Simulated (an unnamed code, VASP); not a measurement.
## Zr2AlN3 in VASP and in the unnamed code

File INCAR:

```
PREC     = Accurate       # precision mode
ENCUT    = 600            # plane-wave cutoff, eV
EDIFF    = 1E-7           # SCF threshold, eV
ISMEAR   = 0              # smearing method
SIGMA    = 0.1            # smearing width, eV
LREAL    = False          # projectors in reciprocal space
LASPH    = True           # aspherical terms in the spheres
NELM     = 120            # most SCF steps
ALGO     = Normal         # electronic algorithm
ISIF     = 3              # what is computed and relaxed
LWAVE    = False          # write WAVECAR
LCHARG   = False          # write CHGCAR
GGA      = PE             # functional
IBRION   = 2              # ionic algorithm
NSW      = 100            # ionic steps
EDIFFG   = -0.01          # ionic threshold
GGA_COMPAT= False        
NELMIN   = 4
```

KPOINTS

```
Automatic mesh
0
Gamma
  12 12 4
```

POSCAR

```
Zr2AlN3
1.0
    3.0902807050      0.0000000000      0.0000000000
   -1.5451403525      2.6762615954      0.0000000000
    0.0000000000      0.0000000000     16.2881580243
Zr Al N
4 2 6
Direct
    0.3333333333      0.6666666667      0.0838344118
    0.3333333333      0.6666666667      0.4161655882
    0.6666666667      0.3333333333      0.5838344118
    0.6666666667      0.3333333333      0.9161655882
    0.3333333333      0.6666666667      0.7500000000
    0.6666666667      0.3333333333      0.2500000000
    0.0000000000      0.0000000000      0.0000000000
    0.0000000000      0.0000000000      0.3264424559
    0.0000000000      0.0000000000      0.6735575441
    0.0000000000      0.0000000000      0.1735575441
    0.0000000000      0.0000000000      0.5000000000
    0.0000000000      0.0000000000      0.8264424559
```

Input for the unnamed code:

```yaml
crystal:
  lattice:
    - [3.090280705, 0.0, 0.0]
    - [-1.5451403525, 2.6762615954, 0.0]
    - [0.0, 0.0, 16.2881580243]
  atoms:
    - { symbol: Zr, position: [0.3333333333, 0.6666666667, 0.0838344118] }
    - { symbol: Zr, position: [0.3333333333, 0.6666666667, 0.4161655882] }
    - { symbol: Zr, position: [0.6666666667, 0.3333333333, 0.5838344118] }
    - { symbol: Zr, position: [0.6666666667, 0.3333333333, 0.9161655882] }
    - { symbol: Al, position: [0.3333333333, 0.6666666667, 0.75] }
    - { symbol: Al, position: [0.6666666667, 0.3333333333, 0.25] }
    - { symbol: "N", position: [0.0, 0.0, 0.0] }
    - { symbol: "N", position: [0.0, 0.0, 0.3264424559] }
    - { symbol: "N", position: [0.0, 0.0, 0.6735575441] }
    - { symbol: "N", position: [0.0, 0.0, 0.1735575441] }
    - { symbol: "N", position: [0.0, 0.0, 0.5] }
    - { symbol: "N", position: [0.0, 0.0, 0.8264424559] }
basis:
  ecutwfc: 420
kpoints:
  mp_grid: { grid: [12, 12, 4] }
hamiltonian:
  xc: pbe
scf:
  occupations: { method: gaussian, width: 0.1 }
output:
  forces: true
  stress: true
  eigenvalues: true
relax:
  adjacent_minimum: "off"
  f_tol: 0.01
  max_steps: 80
  cell: { stress_tol: 0.05 }
```

Alike in both runs: task relaxation of cell and atoms; functional PBE; k mesh 12 × 12 × 4; occupations gaussian, width 0.1 eV; no spin polarisation.

|  | VASP | unnamed code |
| --- | --- | --- |
| version | VASP 6.6.1 | unnamed code |
| potentials or method | VASP PAW PBE potentials, release 64 (Zr_sv, Al, N) | scalar-relativistic, plane waves, PAW |
| plane-wave cutoff (eV) | 600 | 420 |
| valence electrons in the cell | 84 | 84 |

The unnamed code gave:

| Property | Result |
| --- | --- |
| gap on the k mesh at the Fermi level, each at its own relaxed structure (eV) | none |
| relaxed volume (Å³/atom) | 11.21 |
| relaxed length of the cell vector where the two differ most in proportion (Å) | 16.231 |

Which values does VASP return?

gap on the k mesh at the Fermi level, each at its own relaxed structure (eV): none; relaxed volume (Å³/atom): 11.21; relaxed length of the cell vector where the two differ most in proportion (Å): 16.232.

A gap of «none» marks a metal or a gap that the smearing closes.

How long it took:

|  | VASP | unnamed code |
| --- | --- | --- |
| wall time | not given | 258 s |
| run on | 1 core | 1 thread |
| processor | AMD EPYC 9R45 (Zen 5) | AMD EPYC (Zen 3) |
| launch command | `mpirun -np 1 vasp_std > vasp.out` | `dft run input.yaml --threads 1 --pin off --max-ram 2560MiB --backend cpu --events-out ev --progress --plain --runs-dir out` |

Each run was timed once on a host shared with other jobs, which can slow it. The unnamed code's time covers its whole relaxation, of 4 steps. The unnamed code was a development build. These times show the scale of the cost.
